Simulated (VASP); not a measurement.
A run of VASP 6.6.1 is set up as follows.

Contents of INCAR:

```
SYSTEM = MgO
PREC = Accurate ; ENCUT = 600
EDIFF = 1E-6 ; ISMEAR = 0
SIGMA = 0.02 ; LREAL = .False.
LASPH = .True. ; NELM = 120
ALGO = Normal ; ISIF = 2
LWAVE = .False. ; LCHARG = .False.
GGA = CA ; NBANDS = 11
GGA_COMPAT = .False.
```

Contents of KPOINTS:

```
regular mesh
0
Gamma
  8 8 8
  0 0 0
```

POSCAR

```
MgO
1.0
    0.0000000000      2.0803529743      2.0803529743
    2.0803529743      0.0000000000      2.0803529743
    2.0803529743      2.0803529743      0.0000000000
Mg O
1 1
Direct
    0.0000000000      0.0000000000      0.0000000000
    0.5000000000      0.5000000000      0.5000000000
```

Potentials or basis: VASP PAW LDA potentials, release 64 (Mg, O).

Launch:

```bash
$ cat potpaw_LDA.64/Mg/POTCAR potpaw_LDA.64/O/POTCAR > POTCAR
$ mpirun -np 1 vasp_std > vasp.out
```

(1) Predict the band gap on the k mesh.

(2) Estimate the pressure.

## Answers

(1) 5.03 eV.

(2) -2.1 GPa.

Time and hardware: the LDA single point behind this (2 atoms in its input) took 4.2 s (wall time) on one MPI rank of Intel Xeon 8481C. The host was shared, so the time is rough.
